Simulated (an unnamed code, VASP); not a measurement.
# One calculation of Li2C, two programs

```
CELL_PARAMETERS angstrom
0.00000 2.58658 2.58658
2.58658 0.00000 2.58658
2.58658 2.58658 0.00000
ATOMIC_POSITIONS crystal
Li 0.25000 0.25000 0.25000
Li 0.75000 0.75000 0.75000
C 0.00000 0.00000 0.00000
```

Alike in both runs: functional PBE; k mesh 16 × 16 × 16; occupations gaussian, width 0.1 eV; collinear spin.

The unnamed code relaxed the structure, and its values are those at the end. VASP's run is a single point on that final structure, the one shown.

```csv
,VASP,unnamed code
version,VASP 6.6.1,unnamed code
potentials or method,"VASP PAW PBE potentials, release 64 (Li_sv, C)","scalar-relativistic, plane waves, PAW"
plane-wave cutoff (eV),520,420
valence electrons in the cell,10,10
```

VASP gave:

* gap on the k mesh at the Fermi level (eV): none
* net moment per atom (μB): 0.60
* size of the moment on the site where the two differ most (μB): 0.80

Question: What did the unnamed code give for the same quantities?

Answer: gap on the k mesh at the Fermi level (eV): none; net moment per atom (μB): 0.60; size of the moment on the site where the two differ most (μB): 1.13.

Site moments also hang on the region over which each program counts them. A gap of «none» marks a metal or a gap that the smearing closes.

Noted on VASP's run: the cutoff is under 1.25 times that of the potentials, so the pressure is a little rough.

Run times:

|  | unnamed code | VASP |
| --- | --- | --- |
| wall time | 26 s | not given |
| run on | 1 thread | 1 core |
| processor | Arm Neoverse V1 | Intel Xeon Platinum 8259CL (Skylake/Cascade Lake) |
| launch command | `dft run input.yaml --threads 1 --pin off --max-ram 2560MiB --backend cpu --events-out ev --progress --plain --runs-dir out` | `mpirun -np 1 vasp_std > vasp.out` |

Each run was timed once on a host shared with other jobs, which can slow it. The unnamed code's time covers its whole relaxation, of 4 steps. The unnamed code was a development build. These times show the scale of the cost.
